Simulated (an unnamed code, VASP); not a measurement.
One calculation of MoSe, two programs

File INCAR:

```
PREC = Accurate
ENCUT = 500
EDIFF = 1E-6
ISMEAR = 0
SIGMA = 0.05
LREAL = F
LASPH = T
NELM = 120
ALGO = Normal
ISIF = 2
LWAVE = F
LCHARG = F
GGA = PE
NBANDS = 28
GGA_COMPAT = F
```

KPOINTS

```
Automatic mesh
0
Gamma
  10 10 6
```

The input POSCAR:

```
MoSe
1.0
    4.0730809121      0.0000000000      0.0000000000
   -2.0365404561      3.5273915416      0.0000000000
    0.0000000000      0.0000000000      5.0985318699
Mo Se
2 2
Direct
    0.0000000000      0.0000000000      0.0000000000
    0.0000000000      0.0000000000      0.5000000000
    0.3333333333      0.6666666667      0.2500000000
    0.6666666667      0.3333333333      0.7500000000
```

Input for the unnamed code:

```yaml
crystal:
  lattice:
    - [4.0730809121, 0.0, 0.0]
    - [-2.0365404561, 3.5273915416, 0.0]
    - [0.0, 0.0, 5.0985318699]
  atoms:
    - { symbol: Mo, position: [0.0, 0.0, 0.0] }
    - { symbol: Mo, position: [0.0, 0.0, 0.5] }
    - { symbol: Se, position: [0.3333333333, 0.6666666667, 0.25] }
    - { symbol: Se, position: [0.6666666667, 0.3333333333, 0.75] }
basis:
  ecutwfc: 420
  ecutrho_ratio: 4
kpoints:
  mp_grid: { grid: [10, 10, 6] }
hamiltonian:
  xc: pbe
scf:
  occupations: { method: gaussian, width: 0.05 }
output:
  forces: true
  stress: true
  eigenvalues: true
```

Alike in both runs: task single point; functional PBE; k mesh 10 × 10 × 6; occupations gaussian, width 0.05 eV; no spin polarisation.

|  | VASP | unnamed code |
| --- | --- | --- |
| version | VASP 6.6.1 | unnamed code |
| potentials or method | VASP PAW PBE potentials, release 64 (Mo_sv, Se) | scalar-relativistic, plane waves, PAW |
| plane-wave cutoff (eV) | 500 | 420 |
| valence electrons in the cell | 40 | 60 |

```tsv
	VASP	unnamed code	unnamed code less VASP
gap on the k mesh at the Fermi level (eV)	none	none	-
pressure (GPa)	0.3	0.0	-0.27
traceless stress, the component that is largest in VASP (GPa)	0.09	0.00	-0.095
```

A gap of «none» marks a metal or a gap that the smearing closes. VASP's potentials hold 40 valence electrons a cell and the unnamed code's 60, so a difference there can come from the potentials and not from the codes.

Cost of the runs:

|  | unnamed code | VASP |
| --- | --- | --- |
| wall time | 3 s | not given |
| run on | 2 threads | 1 core |
| processor | Arm Neoverse V2 | virtual AMD Turin |
| launch command | `dft run input.yaml --threads 2 --pin off --max-ram 2662MiB --backend cpu --events-out ev --progress --plain --runs-dir out` | `mpirun -np 1 vasp_std > vasp.out` |

Each run was timed once on a shared host, so it is rough. A run may also have computed things that aren't shown. The unnamed code was a development build. These times show the scale of the cost.
